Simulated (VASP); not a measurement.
# Mg2Sn (Fm-3m) in VASP: single point with HSE06

Aim: the single point of Mg2Sn with HSE06.

Program: VASP 6.6.1. These are calculated values, not measurements. Logs are shortened: lines on timing, memory, paths and dates and some standing lists are left out, and cuts for length are marked.

### Step 1. The cell of the first run

Symmetry: Fm-3m, No. 225, cubic system. Conventional cell: a = 6.744 Å, b = 6.744 Å, c = 6.744 Å, α = 90.00°, β = 90.00°, γ = 90.00°. Sn (site symmetry m-3m) has 8 Mg at 2.92 Å within 3.8 Å. Mg (site symmetry -43m) has 4 Sn at 2.92 Å and 6 Mg at 3.37 Å within 3.8 Å.

### Step 2. Single point, HSE06

The input, POSCAR:

```
Mg2Sn
1.0
    0.0000000000      3.3719670000      3.3719670000
    3.3719670000      0.0000000000      3.3719670000
    3.3719670000      3.3719670000      0.0000000000
Sn Mg
1 2
Direct
    0.0000000000      0.0000000000      0.0000000000
    0.2500000000      0.2500000000      0.2500000000
    0.7500000000      0.7500000000      0.7500000000
```

The input, INCAR.step1:

```
PREC = Accurate
ENCUT = 520
EDIFF = 1E-5
ISMEAR = -1
SIGMA = 0.05
LREAL = False
LASPH = True
NELM = 120
ALGO = Normal
ISIF = 2
LWAVE = True
LCHARG = False
NBANDS = 16
GGA = PE
GGA_COMPAT = False
```

The input, INCAR.step2:

```
PREC = Accurate
ENCUT = 520
EDIFF = 1E-6
ISMEAR = -1
SIGMA = 0.05
LREAL = False
LASPH = True
NELM = 120
ALGO = Normal
ISIF = 2
LWAVE = False
LCHARG = False
GGA = PE
LHFCALC = True
HFSCREEN = 0.2079
PRECFOCK = Normal
NBANDS = 16
ISTART = 1
GGA_COMPAT = False
```

The input, KPOINTS:

```
regular mesh
0
Gamma
  6 6 6
```

Potentials or basis: VASP PAW PBE potentials, release 64 (Sn_d, Mg).

Started as:

```
$ cat potpaw_PBE.64/Sn_d/POTCAR potpaw_PBE.64/Mg/POTCAR > POTCAR
$ cp INCAR.step1 INCAR
$ mpirun -np 1 vasp_std > vasp.out
$ cp INCAR.step2 INCAR
$ mpirun -np 1 vasp_std > vasp.out
```

OUTCAR:

```text
PREC = Accurate
   ENCUT = 520
   EDIFF = 1E-6
   ISMEAR = -1
   LREAL = False
   LASPH = True
   NELM = 120
   ISIF = 2
   GGA = PE
   LHFCALC = True
   HFSCREEN = 0.2079
   PRECFOCK = Normal
   ISTART = 1

 ion  position               nearest neighbor table
   1  0.000  0.000  0.000-   2 2.92   3 2.92   3 2.92   3 2.92   3 2.92   2 2.92   2 2.92   2 2.92

   2  0.250  0.250  0.250-   1 2.92   1 2.92   1 2.92   1 2.92   3 3.37   3 3.37   3 3.37   3 3.37
                             3 3.37   3 3.37
   3  0.750  0.750  0.750-   1 2.92   1 2.92   1 2.92   1 2.92   2 3.37   2 3.37   2 3.37   2 3.37
                             2 3.37   2 3.37

  LATTYP: Found a face centered cubic cell.
 ALAT       =     6.7439340000

  Lattice vectors:

 A1 = (   0.0000000000,   3.3719670000,   3.3719670000)
 A2 = (   3.3719670000,   0.0000000000,   3.3719670000)
 A3 = (   3.3719670000,   3.3719670000,   0.0000000000)

Analysis of symmetry for initial positions (statically):
=====================================================================
 Subroutine PRICEL returns:
 Original cell was already a primitive cell.

 Routine SETGRP: Setting up the symmetry group for a
 face centered cubic supercell.

 Subroutine GETGRP returns: Found 48 space group operations
 (whereof 48 operations were pure point group operations)
 out of a pool of 48 trial point group operations.

The static configuration has the point symmetry O_h .

Analysis of symmetry for dynamics (positions and initial velocities):
=====================================================================
 Subroutine PRICEL returns:
 Original cell was already a primitive cell.

 Routine SETGRP: Setting up the symmetry group for a
 face centered cubic supercell.

 Subroutine GETGRP returns: Found 48 space group operations
 (whereof 48 operations were pure point group operations)
 out of a pool of 48 trial point group operations.

The dynamic configuration has the point symmetry O_h .

 Subroutine INISYM returns: Found 48 space group operations
 (whereof 48 operations are pure point group operations),
 and found     1 'primitive' translations

----------------------------------------------------------------------------------------

                                     Primitive cell

  volume of cell :      76.6796

  direct lattice vectors                    reciprocal lattice vectors
     0.000000000  3.371967000  3.371967000    -0.148281404  0.148281404  0.148281404
     3.371967000  0.000000000  3.371967000     0.148281404 -0.148281404  0.148281404
     3.371967000  3.371967000  0.000000000     0.148281404  0.148281404 -0.148281404

  length of vectors
     4.768681463  4.768681463  4.768681463     0.256830925  0.256830925  0.256830925

  position of ions in fractional coordinates (direct lattice)
     0.000000000  0.000000000  0.000000000
     0.250000000  0.250000000  0.250000000
     0.750000000  0.750000000  0.750000000

  ion indices of the primitive-cell ions
   primitive index   ion index
                 1           1
                 2           2
                 3           3

----------------------------------------------------------------------------------------

 KPOINTS: regular mesh

Automatic generation of k-mesh.
 Grid dimensions read from file:
 generate k-points for:    6    6    6

 Generating k-lattice:

  Cartesian coordinates                     Fractional coordinates (reciprocal lattice)
    -0.024713567  0.024713567  0.024713567     0.166666667  0.000000000  0.000000000
     0.024713567 -0.024713567  0.024713567     0.000000000  0.166666667  0.000000000
     0.024713567  0.024713567 -0.024713567     0.000000000  0.000000000  0.166666667

  Length of vectors
     0.042805154  0.042805154  0.042805154

  Shift w.r.t. Gamma in fractional coordinates (k-lattice)
     0.000000000  0.000000000  0.000000000

 Subroutine IBZKPT returns following result:
 ===========================================

 Found     16 irreducible k-points:

 Following reciprocal coordinates:
            Coordinates               Weight
  0.000000  0.000000  0.000000      1.000000
  0.166667  0.000000  0.000000      8.000000
  0.333333  0.000000  0.000000      8.000000
  0.500000  0.000000  0.000000      4.000000
  0.166667  0.166667  0.000000      6.000000
  0.333333  0.166667  0.000000     24.000000
[... 8 lines left out ...]
 -0.333333  0.333333  0.166667     24.000000
 -0.333333  0.500000  0.166667     12.000000
   k-points           NKPTS =     16   k-points in BZ     NKDIM =    216   number of bands    NBANDS=     16
   number of dos      NEDOS =    301   number of ions     NIONS =      3
   total plane-waves  NPLWV =  46656
   dimension x,y,z NGX =    36 NGY =   36 NGZ =   36
   dimension x,y,z NGXF=    72 NGYF=   72 NGZF=   72
   ions per type =               1   2
   NGX,Y,Z   is equivalent  to a cutoff of  12.55, 12.55, 12.55 a.u.
   NGXF,Y,Z  is equivalent  to a cutoff of  25.10, 25.10, 25.10 a.u.
 SYSTEM =  unknown system
   PREC   = accura    normal or accurate (medium, high low for compatibility)
   ISTART =      1    job   : 0-new  1-cont  2-samecut
   ICHARG =      0    charge: 1-file 2-atom 10-const
   ISPIN  =      1    spin polarized calculation?
   LNONCOLLINEAR =      F non collinear calculations
   LSORBIT =      F    spin-orbit coupling
   LASPH  =      T    aspherical Exc in radial PAW
   ENCUT  =  520.0 eV  38.22 Ry    6.18 a.u.   8.87  8.87  8.87*2*pi/ulx,y,z
   NELM   =    120;   NELMIN=  2; NELMDL=  0     # of ELM steps
   EDIFF  = 0.1E-05   stopping-criterion for ELM
   LREAL  =      F    real-space projection
   EDIFFG = 0.1E-04   stopping-criterion for IOM
   NSW    =      0    number of steps for IOM
   IBRION =     -1    ionic relax: 0-MD 1-quasi-New 2-CG
   NFREE  =      0    steps in history (QN), initial steepest desc. (CG)
   ISIF   =      2    stress and relaxation
   ISYM   =      3    0-nonsym 1-usesym 2-fastsym
   POTIM  = 0.5000    time-step for ionic-motion
   TEBEG  =    0.0;   TEEND  =   0.0 temperature during run
   PSTRESS=    0.0 pullay stress
   NELECT =      18.0000    total number of electrons
   NUPDOWN=      -1.0000    fix difference up-down
   EMIN   =  10.00;   EMAX   =-10.00  energy-range for DOS
   EFERMI =   0.00;   METHOD = LEGACY
   ISMEAR =    -1;   SIGMA  =   0.05  broadening in eV -4-tet -1-fermi 0-gaus
   EFERMI_NEDOS =   21; number of points for ismear=-14 and -15
   IALGO  =     38    algorithm
   IMIX   =      1    mixing-type and parameters
     AMIX     =   0.40;   BMIX     =  1.00
     AMIX_MAG =   1.60;   BMIX_MAG =  1.00
  volume/ion in A,a.u.               =      25.56       172.49
  Fermi-wavevector in a.u.,A,eV,Ry     =   1.009886  1.908408 13.876170  1.019870
  Thomas-Fermi vector in A             =   2.142842
   LORBIT       =      0    0 simple, 1 ext, 2 COOP (PROOUT), +10 PAW based schemes
   GGA     = PE    functional components
   LHFCALC =     T    Hartree Fock is set to
   PRECFOCK=normal    Normal, Fast or Accurate (Low or Medium for compatibility)
   ENCUT4O =  -1.0   cutoff for four orbital integrals eV
   NKREDX  =     1    reduce k-point grid by
   NKREDY  =     1    reduce k-point grid by
   NKREDZ  =     1    reduce k-point grid by
   AEXX    =    0.2500 exact exchange contribution
   HFSCREEN=    0.2079 screening length (either q_TF or 0.3 A-1)
   HFSCREENC=   0.2079 screening length for correlation (either q_TF or 0.3 A-1)
   ENCUTFOCK=  -1.0 apply spherical cutoff to Coloumb kernel
   IVDW    =     0    specifies the selected vdW correction
   LEPSILON=     F    determine dielectric tensor
   LRPA    =     F    only Hartree local field effects (RPA)
 non-spin polarized calculation
  energy-cutoff  :      520.00
  volume of cell :       76.68
 maximum number of plane-waves:      2085
  NGX = 28; NGY = 28; NGZ = 28

 number of electron      18.0000008 magnetization

 Free energy of the ion-electron system (eV)
  ---------------------------------------------------
  ext. energy  EPLUGINS =         0.00000000
  ---------------------------------------------------
  free energy    TOTEN  =        -8.28873347 eV

  energy without entropy =       -8.28753109  energy(sigma->0) =       -8.28813228

 E-fermi :   4.2151     XC(G=0):  -7.3426

 val. band max:        4.1277646168   @ k =   0.0000   0.0000   0.0000
 cond. band min:       4.3020775923   @ k =   0.5000   0.5000   0.0000
 fundamental gap:      0.1743129755
 Fermi energy:         4.2150920722

 k-point     1 :       0.0000    0.0000    0.0000
  band No.  band energies     occupation
      1     -18.8920      2.00000
      2     -18.8920      2.00000
      3     -18.8920      2.00000
      4     -18.8563      2.00000
      5     -18.8563      2.00000
      6      -6.0587      2.00000
[... 8 lines left out ...]
     15      10.2365      0.00000
     16      10.2365      0.00000

 k-point     2 :       0.1667    0.0000    0.0000
  band No.  band energies     occupation
      1     -18.8917      2.00000
      2     -18.8910      2.00000
      3     -18.8910      2.00000
      4     -18.8561      2.00000
      5     -18.8561      2.00000
      6      -5.8025      2.00000
[... 8 lines left out ...]
     15       9.1417      0.00000
     16       9.7938      0.00000

 k-point     3 :       0.3333    0.0000    0.0000
  band No.  band energies     occupation
      1     -18.8913      2.00000
      2     -18.8892      2.00000
      3     -18.8892      2.00000
      4     -18.8557      2.00000
      5     -18.8557      2.00000
      6      -5.1196      2.00000
[... 8 lines left out ...]
     15      10.0341      0.00000
     16      10.5778      0.00000

 k-point     4 :       0.5000    0.0000    0.0000
  band No.  band energies     occupation
      1     -18.8912      2.00000
      2     -18.8884      2.00000
      3     -18.8884      2.00000
      4     -18.8554      2.00000
      5     -18.8554      2.00000
      6      -4.5855      2.00000
[... 8 lines left out ...]
     15      11.8824      0.00000
     16      12.5880      0.00000

 k-point     5 :       0.1667    0.1667    0.0000
  band No.  band energies     occupation
      1     -18.8928      2.00000
      2     -18.8901      2.00000
      3     -18.8901      2.00000
      4     -18.8568      2.00000
      5     -18.8554      2.00000
      6      -5.7160      2.00000
[... 8 lines left out ...]
     15      10.5691      0.00000
     16      10.6106      0.00000

 k-point     6 :       0.3333    0.1667    0.0000
  band No.  band energies     occupation
      1     -18.8927      2.00000
      2     -18.8886      2.00000
      3     -18.8883      2.00000
      4     -18.8569      2.00000
      5     -18.8548      2.00000
      6      -5.1644      2.00000
[... 8 lines left out ...]
     15      10.9572      0.00000
     16      11.0875      0.00000
[... 115 lines left out ...]
 k-point    13 :       0.5000    0.5000    0.0000
  band No.  band energies     occupation
      1     -18.8955      2.00000
      2     -18.8845      2.00000
      3     -18.8845      2.00000
      4     -18.8585      2.00000
      5     -18.8528      2.00000
      6      -3.9852      2.00000
[... 8 lines left out ...]
     15      13.1337      0.00000
     16      13.1337      0.00000

 k-point    14 :       0.5000    0.3333    0.1667
  band No.  band energies     occupation
      1     -18.8922      2.00000
      2     -18.8881      2.00000
      3     -18.8865      2.00000
      4     -18.8570      2.00000
      5     -18.8544      2.00000
      6      -4.5682      2.00000
[... 8 lines left out ...]
     15      11.7612      0.00000
     16      12.4881      0.00000

 k-point    15 :      -0.3333    0.3333    0.1667
  band No.  band energies     occupation
      1     -18.8902      2.00000
      2     -18.8896      2.00000
      3     -18.8856      2.00000
      4     -18.8567      2.00000
      5     -18.8545      2.00000
      6      -4.1423      2.00000
[... 8 lines left out ...]
     15      12.2329      0.00000
     16      12.7993      0.00000

 k-point    16 :      -0.3333    0.5000    0.1667
  band No.  band energies     occupation
      1     -18.8928      2.00000
      2     -18.8873      2.00000
      3     -18.8845      2.00000
      4     -18.8576      2.00000
      5     -18.8537      2.00000
      6      -3.9549      2.00000
[... 8 lines left out ...]
     15      12.9869      0.00000
     16      13.3044      0.00000

------------------------ aborting loop because EDIFF is reached ----------------------------------------

  FORCE on cell =-STRESS in cart. coord.  units (eV):
  Direction    XX          YY          ZZ          XY          YZ          ZX
  --------------------------------------------------------------------------------------
  -------------------------------------------------------------------------------------
  Total        0.1324097      0.1324097      0.1324097      0.0000000     -0.0000000     -0.0000000
  in kB        2.7666259      2.7666259      2.7666259      0.0000000     -0.0000000     -0.0000000
  external PRESSURE =       2.7666259 kB  Pullay stress =       0.0000000 kB

 VOLUME and BASIS-vectors are now :
 -----------------------------------------------------------------------------
  energy-cutoff  :      520.00
  volume of cell :       76.68
      direct lattice vectors                 reciprocal lattice vectors
     0.000000000  3.371967000  3.371967000    -0.148281404  0.148281404  0.148281404
     3.371967000  0.000000000  3.371967000     0.148281404 -0.148281404  0.148281404
     3.371967000  3.371967000  0.000000000     0.148281404  0.148281404 -0.148281404

 POSITION                                       TOTAL-FORCE (eV/Angst)
 -----------------------------------------------------------------------------------
      0.00000      0.00000      0.00000         0.000000      0.000000      0.000000
      1.68598      1.68598      1.68598         0.000000      0.000000     -0.000000
      5.05795      5.05795      5.05795        -0.000000     -0.000000      0.000000
 -----------------------------------------------------------------------------------
    total drift:                                0.000006      0.000003      0.000005

  FREE ENERGIE OF THE ION-ELECTRON SYSTEM (eV)
  ---------------------------------------------------
  free  energy   TOTEN  =        -8.2887334718 eV

  energy  without entropy=       -8.2875310862  energy(sigma->0) =       -8.28813228
```

Run time: 1.9 h. Hardware: 1 thread of Intel Xeon Platinum 8259CL at 2.50GHz (Skylake/Cascade Lake), shared host; peak memory 0.36 GiB.

What came out:

```yaml
Free_energy: -8.2887 eV
Pressure: 0.3 GPa
```

Caveat: the PAW data sets were made with another functional, which shifts forces and pressure a little; spin-orbit coupling is left out, which moves the levels of the heavy elements.
